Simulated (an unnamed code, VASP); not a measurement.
# Ba: VASP beside the unnamed code

File INCAR:

```
PREC     = Accurate       # precision mode
ENCUT    = 520            # plane-wave cutoff, eV
EDIFF    = 1E-6           # SCF threshold, eV
ISMEAR   = -1             # smearing method
SIGMA    = 0.1            # smearing width, eV
LREAL    = F              # projectors in reciprocal space
LASPH    = T              # aspherical terms in the spheres
NELM     = 150            # most SCF steps
ALGO     = Fast           # electronic algorithm
ISIF     = 2              # what is computed and relaxed
LWAVE    = F              # write WAVECAR
LCHARG   = T              # write CHGCAR
LNONCOLLINEAR= T              # non-collinear magnetism
MAGMOM   = 0.354 0.354 0  # initial moments
LORBIT   = 11             # projections on sites
GGA      = RP             # functional
IVDW     = 12             # dispersion correction
LVHAR    = T            
NBANDS   = 21             # bands
```

Contents of KPOINTS:

```
Automatic mesh
0
Gamma
  6 6 6
```

The input POSCAR:

```
Ba
1.0
   -2.4553325815      2.4553325815      2.4553325815
    2.4553325815     -2.4553325815      2.4553325815
    2.4553325815      2.4553325815     -2.4553325815
Ba
1
Direct
    0.0000000000      0.0000000000      0.0000000000
```

File input.yaml:

```yaml
crystal:
  lattice:
    - [-2.4553325815, 2.4553325815, 2.4553325815]
    - [2.4553325815, -2.4553325815, 2.4553325815]
    - [2.4553325815, 2.4553325815, -2.4553325815]
  atoms:
    - { symbol: Ba, position: [0.0, 0.0, 0.0], spin: 0.501, spin_axis: [0.707107, 0.707107, 0.0] }
kpoints:
  mp_grid: { grid: [6, 6, 6] }
scf:
  occupations: { method: fermi_dirac, width: 0.1 }
hamiltonian:
  xc: rpbe
  dispersion: d3bj
  pseudopotentials: { kind: all_electron, lapw: { basis_error: 0.002 } }
magnetization:
  noncollinear: true
output:
  forces: true
  stress: true
  eigenvalues: true
```

Change from the starting cell: volume scaled by 0.94.

Alike in both runs: task single point; functional RPBE; dispersion D3(BJ); k mesh 6 × 6 × 6; occupations fermi-dirac, width 0.1 eV; non-collinear spin.

|  | VASP | unnamed code |
| --- | --- | --- |
| version | VASP 6.6.1 | unnamed code |
| potentials or method | VASP PAW PBE potentials, release 64 (Ba_sv), cutoff 520 eV | all-electron LAPW, scalar-relativistic |

The unnamed code gave:

- gap on the k mesh at the Fermi level (eV): none
- pressure (GPa): -6.0
- net moment per atom (μB): 0.00

**Question.** What did VASP give for the same quantities?

**Answer.** gap on the k mesh at the Fermi level (eV): none; pressure (GPa): -5.9; net moment per atom (μB): 0.00.

VASP's potentials were made for PBE, not for RPBE. A gap of «none» marks a metal or a gap that the smearing closes. The unnamed code ran all-electron here, and VASP with PAW potentials.

Neither program's run includes spin-orbit coupling. Noted on the unnamed code's run: the k mesh is thin for a metal, which can move the energy by tens of meV per atom.

Cost of the runs:

- unnamed code: 8.3 s of wall time on 1 thread of an Intel Xeon Platinum 8488C (Sapphire Rapids), started by `dft run input.yaml --threads 1 --pin off --max-ram 2560MiB --backend cpu --events-out ev --progress --plain --runs-dir out`.

Each time is that of a single run on a host shared with other jobs, which can slow it. A time includes anything else that the run computed. The unnamed code was a development build. These times show the scale of the cost.
